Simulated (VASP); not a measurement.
# CuSi32 (a cell with a defect) in VASP: relaxation of the atoms with PBE

Aim: the relaxation of the atoms of CuSi32 (a cell with a defect) with PBE.

Program: VASP 6.6.1. These are calculated values, not measurements. Logs are shortened: lines on timing, memory, paths and dates and some standing lists are left out, and cuts for length are marked.

## Step 1: The cell of the first run

The cell holds a defect, 33 atoms: a = 9.474 Å, b = 9.474 Å, c = 9.474 Å, α = 109.47°, β = 109.47°, γ = 109.47°.

## Step 2: Relaxation of the atoms, PBE

File INCAR:

```
SYSTEM = CuSi32
PREC = Accurate
ENCUT = 520
EDIFF = 1E-7
ISMEAR = -1
SIGMA = 0.01
LREAL = Auto
LASPH = .TRUE.
NELM = 120
ALGO = Normal
ISIF = 2
LWAVE = .FALSE.
LCHARG = .FALSE.
GGA = PE
IBRION = 2
NSW = 90
EDIFFG = -0.02
NELECT = 138.0
GGA_COMPAT = .FALSE.
NELMIN = 4
```

File KPOINTS:

```
regular mesh
0
G
  1 1 1
  0 0 0
```

File POSCAR:

```
CuSi32
1.0
   -5.4697269700      5.4697269700      5.4697269700
    5.4697269700     -5.4697269700      5.4697269700
    5.4697269700      5.4697269700     -5.4697269700
Si Cu
32 1
Direct
    0.0000000000      0.0000000000      0.2500000000
    0.0000000000      0.2500000000      0.0000000000
    0.0000000000      0.5000000000      0.7500000000
    0.0000000000      0.7500000000      0.5000000000
    0.2500000000      0.0000000000      0.0000000000
    0.2500000000      0.2500000000      0.7500000000
    0.2500000000      0.5000000000      0.5000000000
    0.2500000000      0.7500000000      0.2500000000
    0.5000000000      0.0000000000      0.7500000000
    0.5000000000      0.2500000000      0.5000000000
    0.5000000000      0.5000000000      0.2500000000
    0.5000000000      0.7500000000      0.0000000000
    0.7500000000      0.0000000000      0.5000000000
    0.7500000000      0.2500000000      0.2500000000
    0.7500000000      0.5000000000      0.0000000000
    0.7500000000      0.7500000000      0.7500000000
    0.0000000000      0.0000000000      0.5000000000
    0.0000000000      0.2500000000      0.2500000000
    0.0000000000      0.5000000000      0.0000000000
    0.0000000000      0.7500000000      0.7500000000
    0.2500000000      0.0000000000      0.2500000000
    0.2500000000      0.2500000000      0.0000000000
    0.2500000000      0.5000000000      0.7500000000
    0.2500000000      0.7500000000      0.5000000000
    0.5000000000      0.0000000000      0.0000000000
    0.5000000000      0.2500000000      0.7500000000
    0.5000000000      0.5000000000      0.5000000000
    0.5000000000      0.7500000000      0.2500000000
    0.7500000000      0.0000000000      0.7500000000
    0.7500000000      0.2500000000      0.5000000000
    0.7500000000      0.5000000000      0.2500000000
    0.7500000000      0.7500000000      0.0000000000
    0.5000000000      0.0000000000      0.5000000000
```

Potentials or basis: VASP PAW PBE potentials, release 64 (Si, Cu).

On the command line:

```console
> cat potpaw_PBE.64/Si/POTCAR potpaw_PBE.64/Cu/POTCAR > POTCAR
> mpirun -np 1 vasp_gam > vasp.out
```

OUTCAR:

```text
SYSTEM = CuSi32
   PREC = Accurate
   ENCUT = 520
   EDIFF = 1E-7
   ISMEAR = -1
   LREAL = Auto
   LASPH = .TRUE.
   NELM = 120
   ISIF = 2
   GGA = PE
   IBRION = 2
   NSW = 90
   EDIFFG = -0.02
   NELECT = 138.0
   NELMIN = 4

 ion  position               nearest neighbor table
   1  0.000  0.000  0.250-  17 2.37  18 2.37  21 2.37  32 2.37
   2  0.000  0.250  0.000-  18 2.37  19 2.37  22 2.37  29 2.37
   3  0.000  0.500  0.750-  19 2.37  20 2.37  23 2.37  30 2.37
   4  0.000  0.750  0.500-  17 2.37  20 2.37  24 2.37  31 2.37
   5  0.250  0.000  0.000-  20 2.37  21 2.37  22 2.37  25 2.37
   6  0.250  0.250  0.750-  17 2.37  22 2.37  23 2.37  26 2.37
   7  0.250  0.500  0.500-  18 2.37  23 2.37  24 2.37  27 2.37
   8  0.250  0.750  0.250-  19 2.37  21 2.37  24 2.37  28 2.37  33 2.37
   9  0.500  0.000  0.750-  24 2.37  25 2.37  26 2.37  29 2.37  33 2.37
  10  0.500  0.250  0.500-  21 2.37  26 2.37  27 2.37  30 2.37  33 2.37
  11  0.500  0.500  0.250-  22 2.37  27 2.37  28 2.37  31 2.37
  12  0.500  0.750  0.000-  23 2.37  25 2.37  28 2.37  32 2.37
  13  0.750  0.000  0.500-  17 2.37  28 2.37  29 2.37  30 2.37  33 2.37
  14  0.750  0.250  0.250-  18 2.37  25 2.37  30 2.37  31 2.37
  15  0.750  0.500  0.000-  19 2.37  26 2.37  31 2.37  32 2.37
  16  0.750  0.750  0.750-  20 2.37  27 2.37  29 2.37  32 2.37
  17  0.000  0.000  0.500-   1 2.37   4 2.37   6 2.37  13 2.37
  18  0.000  0.250  0.250-   1 2.37   2 2.37   7 2.37  14 2.37
  19  0.000  0.500  0.000-   2 2.37   3 2.37   8 2.37  15 2.37
  20  0.000  0.750  0.750-   3 2.37   4 2.37   5 2.37  16 2.37
  21  0.250  0.000  0.250-   1 2.37   5 2.37   8 2.37  10 2.37  33 2.73
  22  0.250  0.250  0.000-   2 2.37   5 2.37   6 2.37  11 2.37
  23  0.250  0.500  0.750-   3 2.37   6 2.37   7 2.37  12 2.37
  24  0.250  0.750  0.500-   4 2.37   7 2.37   8 2.37   9 2.37  33 2.73
  25  0.500  0.000  0.000-   5 2.37   9 2.37  12 2.37  14 2.37
  26  0.500  0.250  0.750-   6 2.37   9 2.37  10 2.37  15 2.37  33 2.73
  27  0.500  0.500  0.500-   7 2.37  10 2.37  11 2.37  16 2.37
  28  0.500  0.750  0.250-   8 2.37  11 2.37  12 2.37  13 2.37  33 2.73
  29  0.750  0.000  0.750-   2 2.37   9 2.37  13 2.37  16 2.37  33 2.73
  30  0.750  0.250  0.500-   3 2.37  10 2.37  13 2.37  14 2.37  33 2.73
  31  0.750  0.500  0.250-   4 2.37  11 2.37  14 2.37  15 2.37
  32  0.750  0.750  0.000-   1 2.37  12 2.37  15 2.37  16 2.37
  33  0.500  0.000  0.500-   8 2.37   9 2.37  10 2.37  13 2.37  21 2.73  24 2.73  26 2.73  28 2.73
                            29 2.73  30 2.73

  LATTYP: Found a body centered cubic cell.
 ALAT       =    10.9394539400

  Lattice vectors:

 A1 = (  -5.4697269700,   5.4697269700,   5.4697269700)
 A2 = (   5.4697269700,  -5.4697269700,   5.4697269700)
 A3 = (   5.4697269700,   5.4697269700,  -5.4697269700)

Analysis of symmetry for initial positions (statically):
=====================================================================
 Subroutine PRICEL returns:
 Original cell was already a primitive cell.

 Routine SETGRP: Setting up the symmetry group for a
 body centered cubic supercell.

 Subroutine GETGRP returns: Found 24 space group operations
 (whereof  8 operations were pure point group operations)
 out of a pool of 48 trial point group operations.

The static configuration has the point symmetry D_2d.
 The point group associated with its full space group is T_d .

Analysis of symmetry for dynamics (positions and initial velocities):
=====================================================================
 Subroutine PRICEL returns:
 Original cell was already a primitive cell.

 Routine SETGRP: Setting up the symmetry group for a
 body centered cubic supercell.

 Subroutine GETGRP returns: Found 24 space group operations
 (whereof  8 operations were pure point group operations)
 out of a pool of 48 trial point group operations.

The dynamic configuration has the point symmetry D_2d.
 The point group associated with its full space group is T_d .

 Subroutine INISYM returns: Found 24 space group operations
 (whereof  8 operations are pure point group operations),
 and found     1 'primitive' translations

----------------------------------------------------------------------------------------

                                     Primitive cell

  volume of cell :     654.5713

  direct lattice vectors                    reciprocal lattice vectors
[... 91 lines left out ...]
     0.091412241  0.091412241  0.000000000     0.000000000  0.000000000  1.000000000

  Length of vectors
     0.129276431  0.129276431  0.129276431

  Shift w.r.t. Gamma in fractional coordinates (k-lattice)
     0.000000000  0.000000000  0.000000000

 Subroutine IBZKPT returns following result:
 ===========================================

 Found      1 irreducible k-points:

 Following reciprocal coordinates:
            Coordinates               Weight
  0.000000  0.000000  0.000000      1.000000
   k-points           NKPTS =      1   k-points in BZ     NKDIM =      1   number of bands    NBANDS=     86
   number of dos      NEDOS =    301   number of ions     NIONS =     33
   total plane-waves  NPLWV = 343000
   dimension x,y,z NGX =    70 NGY =   70 NGZ =   70
   dimension x,y,z NGXF=   140 NGYF=  140 NGZF=  140
   ions per type =              32   1
   NGX,Y,Z   is equivalent  to a cutoff of  12.28, 12.28, 12.28 a.u.
   NGXF,Y,Z  is equivalent  to a cutoff of  24.57, 24.57, 24.57 a.u.
 SYSTEM =  CuSi32
   PREC   = accura    normal or accurate (medium, high low for compatibility)
   ISTART =      0    job   : 0-new  1-cont  2-samecut
   ICHARG =      2    charge: 1-file 2-atom 10-const
   ISPIN  =      1    spin polarized calculation?
   LNONCOLLINEAR =      F non collinear calculations
   LSORBIT =      F    spin-orbit coupling
   LASPH  =      T    aspherical Exc in radial PAW
   ENCUT  =  520.0 eV  38.22 Ry    6.18 a.u.  17.62 17.62 17.62*2*pi/ulx,y,z
   NELM   =    120;   NELMIN=  4; NELMDL= -5     # of ELM steps
   EDIFF  = 0.1E-06   stopping-criterion for ELM
   LREAL  =      T    real-space projection
   EDIFFG = -.2E-01   stopping-criterion for IOM
   NSW    =     90    number of steps for IOM
   IBRION =      2    ionic relax: 0-MD 1-quasi-New 2-CG
   NFREE  =      1    steps in history (QN), initial steepest desc. (CG)
   ISIF   =      2    stress and relaxation
   ISYM   =      2    0-nonsym 1-usesym 2-fastsym
   POTIM  = 0.5000    time-step for ionic-motion
   TEBEG  =    0.0;   TEEND  =   0.0 temperature during run
   PSTRESS=    0.0 pullay stress
   NELECT =     138.0000    total number of electrons
   NUPDOWN=      -1.0000    fix difference up-down
   EMIN   =  10.00;   EMAX   =-10.00  energy-range for DOS
   EFERMI =   0.00;   METHOD = LEGACY
   ISMEAR =    -1;   SIGMA  =   0.01  broadening in eV -4-tet -1-fermi 0-gaus
   EFERMI_NEDOS =   21; number of points for ismear=-14 and -15
   IALGO  =     38    algorithm
   IMIX   =      4    mixing-type and parameters
     AMIX     =   0.40;   BMIX     =  1.00
     AMIX_MAG =   1.60;   BMIX_MAG =  1.00
  volume/ion in A,a.u.               =      19.84       133.86
  Fermi-wavevector in a.u.,A,eV,Ry     =   0.974351  1.841257 12.916832  0.949360
  Thomas-Fermi vector in A             =   2.104804
   LORBIT       =      0    0 simple, 1 ext, 2 COOP (PROOUT), +10 PAW based schemes
   GGA     = PE    functional components
   LHFCALC =     F    Hartree Fock is set to
   AEXX    =    0.0000 exact exchange contribution
   IVDW    =     0    specifies the selected vdW correction
   LEPSILON=     F    determine dielectric tensor
   LRPA    =     F    only Hartree local field effects (RPA)
 conjugate gradient relaxation of ions
 non-spin polarized calculation
  energy-cutoff  :      520.00
  volume of cell :      654.57
 maximum number of plane-waves:      8775
 NGX is ok and might be reduce to    70

--------------------------------------- Ionic step        1  -------------------------------------------

 number of electron     138.0000022 magnetization

 Free energy of the ion-electron system (eV)
  ---------------------------------------------------
  ext. energy  EPLUGINS =         0.00000000
  ---------------------------------------------------
  free energy    TOTEN  =      -177.21622829 eV

  energy without entropy =     -177.20662295  energy(sigma->0) =     -177.21142562

------------------------ aborting loop because EDIFF is reached ----------------------------------------

  FORCE on cell =-STRESS in cart. coord.  units (eV):
  Direction    XX          YY          ZZ          XY          YZ          ZX
  --------------------------------------------------------------------------------------
  -------------------------------------------------------------------------------------
  Total       -2.2367891     -2.2367891     -2.2367891     -0.0000000      0.0000000     -0.0000000
  in kB       -5.4749314     -5.4749314     -5.4749314     -0.0000000      0.0000000     -0.0000000
  external PRESSURE =      -5.4749314 kB  Pullay stress =       0.0000000 kB
[... 182 lines left out ...]
  FREE ENERGIE OF THE ION-ELECTRON SYSTEM (eV)
  ---------------------------------------------------
  free  energy   TOTEN  =      -177.3061609209 eV

  energy  without entropy=     -177.3043668767  energy(sigma->0) =     -177.30526390

[... ionic steps 4 to 7 ...]

--------------------------------------- Ionic step        8  -------------------------------------------

 number of electron     138.0000019 magnetization

------------------------ aborting loop because EDIFF is reached ----------------------------------------
[... 129 lines left out ...]
--------------------------------------- Ionic step       10  -------------------------------------------

 number of electron     138.0000019 magnetization

 Free energy of the ion-electron system (eV)
  ---------------------------------------------------
  ext. energy  EPLUGINS =         0.00000000
  ---------------------------------------------------
  free energy    TOTEN  =      -177.33337766 eV

  energy without entropy =     -177.33145739  energy(sigma->0) =     -177.33241752

 E-fermi :   5.9410     XC(G=0):  -9.3977

 val. band max:        5.8810123185   @ k =   0.0000   0.0000   0.0000
 cond. band min:       5.9898988014   @ k =   0.0000   0.0000   0.0000
 fundamental gap:      0.1088864829
 Fermi energy:         5.9409735418

 k-point     1 :       0.0000    0.0000    0.0000
  band No.  band energies     occupation
      1      -6.0646      2.00000
      2      -4.3704      2.00000
      3      -4.1238      2.00000
      4      -4.1238      2.00000
      5      -4.1238      2.00000
      6      -3.9771      2.00000
[... 73 lines left out ...]
     80       8.2465      0.00000
     81       8.2465      0.00000
 [bands above 81 left out]

------------------------ aborting loop because EDIFF is reached ----------------------------------------

  FORCE on cell =-STRESS in cart. coord.  units (eV):
  Direction    XX          YY          ZZ          XY          YZ          ZX
  --------------------------------------------------------------------------------------
  -------------------------------------------------------------------------------------
  Total       -2.9972213     -2.9972213     -2.9972213     -0.0000000     -0.0000000      0.0000000
  in kB       -7.3362218     -7.3362218     -7.3362218     -0.0000000     -0.0000000      0.0000000
  external PRESSURE =      -7.3362218 kB  Pullay stress =       0.0000000 kB
[... 48 lines left out ...]
  FREE ENERGIE OF THE ION-ELECTRON SYSTEM (eV)
  ---------------------------------------------------
  free  energy   TOTEN  =      -177.3333776583 eV

  energy  without entropy=     -177.3314573881  energy(sigma->0) =     -177.33241752

 reached required accuracy - stopping structural energy minimisation
```

It took 20 min on 1 thread of Oxide Virtual Turin-like, shared host; peak memory 0.72 GiB.

Results:

- Free energy: -177.3334 eV
- Energy gained by relaxing: 3.5 meV/atom
- Ionic steps: 10
- Largest force after relaxing: 0.014 eV/Å

Forces on the atoms (eV/Å):
```
Si  -0.002  0.011  0.002
Si  -0.002 -0.011 -0.002
Si  -0.002 -0.002 -0.011
Si  -0.002  0.002  0.011
Si   0.002  0.011 -0.002
Si  -0.011  0.002  0.002
Si   0.002 -0.002  0.011
Si  -0.002 -0.002 -0.002
Si   0.002  0.002 -0.002
Si   0.002 -0.002  0.002
Si   0.011 -0.002  0.002
Si   0.011  0.002 -0.002
Si  -0.002  0.002  0.002
Si   0.002  0.002 -0.011
Si  -0.011 -0.002 -0.002
Si   0.002 -0.011  0.002
Si  -0.008  0.008  0.008
Si   0.000  0.000  0.000
Si  -0.008 -0.008 -0.008
Si   0.000  0.000  0.000
Si   0.000  0.014  0.000
Si   0.000  0.000  0.000
Si   0.000  0.000  0.000
Si   0.000  0.000  0.014
Si   0.008  0.008 -0.008
Si  -0.014  0.000  0.000
Si   0.008 -0.008  0.008
Si   0.014  0.000  0.000
Si   0.000 -0.014  0.000
Si   0.000  0.000 -0.014
Si   0.000  0.000  0.000
Si   0.000  0.000  0.000
Cu   0.000  0.000  0.000
```

Step by step:
```
step  energy change (eV)  largest force (eV/Å)  pressure (GPa)
   1              0.0000                0.8562           -0.55
   2             -0.0891                0.3369           -0.68
   3             -0.0899                0.3746           -0.69
   4             -0.1108                0.1314           -0.71
   5             -0.1131                0.0757           -0.72
   6             -0.1131                0.0799           -0.72
   7             -0.1162                0.0332           -0.73
   8             -0.1167                0.0333           -0.73
   9             -0.1167                0.0311           -0.73
  10             -0.1171                0.0142           -0.73
```

Final structure:
```yaml
crystal:
  lattice:
    - [-5.46973, 5.46973, 5.46973]
    - [5.46973, -5.46973, 5.46973]
    - [5.46973, 5.46973, -5.46973]
  atoms:
    - { symbol: Si, position: [0.99922, 0.00000, 0.24942] }
    - { symbol: Si, position: [0.00078, 0.25020, 0.00078] }
    - { symbol: Si, position: [0.00078, 0.50078, 0.75020] }
    - { symbol: Si, position: [0.99922, 0.74942, 0.50000] }
    - { symbol: Si, position: [0.24942, 0.00000, 0.99922] }
    - { symbol: Si, position: [0.24980, 0.25058, 0.75058] }
    - { symbol: Si, position: [0.24942, 0.49922, 0.50000] }
    - { symbol: Si, position: [0.24376, 0.74376, 0.24376] }
    - { symbol: Si, position: [0.50000, 0.00000, 0.75624] }
    - { symbol: Si, position: [0.50000, 0.25624, 0.50000] }
    - { symbol: Si, position: [0.50000, 0.49922, 0.24942] }
    - { symbol: Si, position: [0.50000, 0.74942, 0.99922] }
    - { symbol: Si, position: [0.75624, 0.00000, 0.50000] }
    - { symbol: Si, position: [0.75058, 0.25058, 0.24980] }
    - { symbol: Si, position: [0.75020, 0.50078, 0.00078] }
    - { symbol: Si, position: [0.75058, 0.74980, 0.75058] }
    - { symbol: Si, position: [0.00386, 0.00000, 0.50000] }
    - { symbol: Si, position: [0.00000, 0.25000, 0.25000] }
    - { symbol: Si, position: [0.99614, 0.49614, 0.99614] }
    - { symbol: Si, position: [0.00000, 0.75000, 0.75000] }
    - { symbol: Si, position: [0.24833, 0.00000, 0.24833] }
    - { symbol: Si, position: [0.25000, 0.25000, 0.00000] }
    - { symbol: Si, position: [0.25000, 0.50000, 0.75000] }
    - { symbol: Si, position: [0.24833, 0.74833, 0.50000] }
    - { symbol: Si, position: [0.50000, 0.00000, 0.00386] }
    - { symbol: Si, position: [0.50000, 0.25167, 0.75167] }
    - { symbol: Si, position: [0.50000, 0.50386, 0.50000] }
    - { symbol: Si, position: [0.50000, 0.74833, 0.24833] }
    - { symbol: Si, position: [0.75167, 0.00000, 0.75167] }
    - { symbol: Si, position: [0.75167, 0.25167, 0.50000] }
    - { symbol: Si, position: [0.75000, 0.50000, 0.25000] }
    - { symbol: Si, position: [0.75000, 0.75000, 0.00000] }
    - { symbol: Cu, position: [0.50000, 0.00000, 0.50000] }
```

Caveat: the k points lie up to 0.81 Å⁻¹ apart, too coarse for converged energies, forces and pressures; the cell carries a net charge on a neutralising background, which shifts energy and pressure; the cell is charged against a uniform background, so pressure and absolute levels hang on convention.
